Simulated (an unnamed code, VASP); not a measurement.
## One calculation of InP, two programs

The input POSCAR:

```
InP
1.0
    0.0000000000      2.8206062500      2.9305000000
    2.8206062500      0.0000000000      2.9305000000
    2.8206062500      2.8206062500      0.0000000000
In P
1 1
Direct
    0.0000000000      0.0000000000      0.0000000000
    0.7500000000      0.7500000000      0.7500000000
```

INCAR.step1

```
SYSTEM = InP
PREC = Accurate
ENCUT = 520
ISMEAR = 0
SIGMA = 0.05
LREAL = .False.
LASPH = .True.
NELM = 80
NBANDS = 16
GGA = PE
ALGO = Normal
EDIFF = 1E-4
LWAVE = .True.
LCHARG = .False.
```

Contents of INCAR.step2:

```
SYSTEM = InP
PREC = Accurate
ENCUT = 520
EDIFF = 1E-7
ISMEAR = 0
SIGMA = 0.05
LREAL = .False.
LASPH = .True.
NELM = 80
ALGO = Normal
ISIF = 2
LWAVE = .False.
LCHARG = .True.
METAGGA = R2SCAN
LMIXTAU = .True.
LELF = .True.
LVHAR = .True.
NBANDS = 16
ISTART = 1
```

Contents of KPOINTS:

```
Automatic mesh
0
Gamma
  8 8 8
  0 0 0
```

Input for the unnamed code:

```yaml
crystal:
  lattice:
    - [0.0, 2.82060625, 2.9305]
    - [2.82060625, 0.0, 2.9305]
    - [2.82060625, 2.82060625, 0.0]
  atoms:
    - { symbol: In, position: [0.0, 0.0, 0.0] }
    - { symbol: P, position: [0.75, 0.75, 0.75] }
basis:
  ecutwfc: 500
kpoints:
  mp_grid: { grid: [8, 8, 8] }
hamiltonian:
  xc: r2scan
scf:
  occupations: { method: gaussian, width: 0.05 }
output:
  forces: true
  stress: true
  eigenvalues: true
```

Change from the starting cell: strain -0.0375 x Voigt [1, 1, 0, 0, 0, 0], atoms carried along.

Alike in both runs: task single point; functional r2SCAN; k mesh 8 × 8 × 8; occupations gaussian, width 0.05 eV; no spin polarisation.

```csv
,VASP,unnamed code
version,VASP 6.6.1,unnamed code
potentials or method,"VASP PAW PBE potentials, release 64 (In_d, P)","scalar-relativistic, plane waves, PAW"
plane-wave cutoff (eV),520,500
valence electrons in the cell,18,18
```

|  | VASP | unnamed code | unnamed code less VASP |
| --- | --- | --- | --- |
| gap on the k mesh at the Fermi level (eV) | 1.53 | 1.53 | -0.007 |
| least direct gap on the mesh (eV) | 1.53 | 1.53 | -0.007 |
| pressure (GPa) | 8.3 | 8.5 | +0.15 |
| traceless stress, the component that is largest in VASP (GPa) | -1.13 | -1.12 | +0.016 |

VASP's potentials were made for PBE, not for r2SCAN. With one functional, cell and mesh, what is left measures potentials, basis and numerics.

Time and hardware:

- unnamed code: 10 s of wall time on 1 thread of an Arm Neoverse V1, started by `dft run input.yaml --threads 1 --pin off --max-ram 2560MiB --backend cpu --events-out ev --progress --plain --runs-dir out`.

Each run was timed once on a shared host, so it is rough. A run may also have computed things that aren't shown. The unnamed code was a development build. These times show the scale of the cost.
